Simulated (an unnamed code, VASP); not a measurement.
# SrCl2 in VASP and in the unnamed code

```
CELL_PARAMETERS angstrom
0.53255 3.29531 3.05024
3.73949 0.19948 3.38331
3.71573 3.60463 0.22323
ATOMIC_POSITIONS crystal
Sr 0.00000 0.00000 0.00000
Cl 0.25000 0.25000 0.25000
Cl 0.75000 0.75000 0.75000
```

Alike in both runs: task single point; functional PBE; k mesh 4 × 4 × 4; occupations gaussian, width 0.1 eV; no spin polarisation.

```csv
,VASP,unnamed code
version,VASP 6.6.1,unnamed code
potentials or method,"VASP PAW PBE potentials, release 64 (Sr_sv, Cl)","scalar-relativistic, plane waves, PAW"
plane-wave cutoff (eV),500,420
valence electrons in the cell,24,24
```

|  | VASP | unnamed code | unnamed code less VASP |
| --- | --- | --- | --- |
| gap on the k mesh at the Fermi level (eV) | 4.88 | 4.88 | +0.006 |
| least direct gap on the mesh (eV) | 5.07 | 5.08 | +0.005 |
| pressure (GPa) | 15.4 | 15.1 | -0.29 |
| traceless stress, the component that is largest in VASP (GPa) | -8.69 | -8.48 | +0.208 |
| rms of the force components (eV/Å) | 1.058 | 1.032 | -0.0262 |

Atom by atom the forces differ by 0.026 eV/Å (rms over components). The functional is the same, so the differences come from potentials, cutoffs and numerics.

The k mesh is coarse, so the values compare programs but aren't converged.

Time and hardware:

|  | VASP | unnamed code |
| --- | --- | --- |
| wall time | not given | 5.4 s |
| run on | 1 core | 1 thread |
| processor | Intel Xeon 8259CL | not recorded |
| launch command | `mpirun -np 1 vasp_std > vasp.out` | `dft run input.yaml --threads 1 --pin off --max-ram 1331MiB --backend cpu --events-out ev --progress --plain --runs-dir out` |

Each run was timed once on a host shared with other jobs, which can slow it. A time includes anything else that the run computed. The unnamed code was a development build.
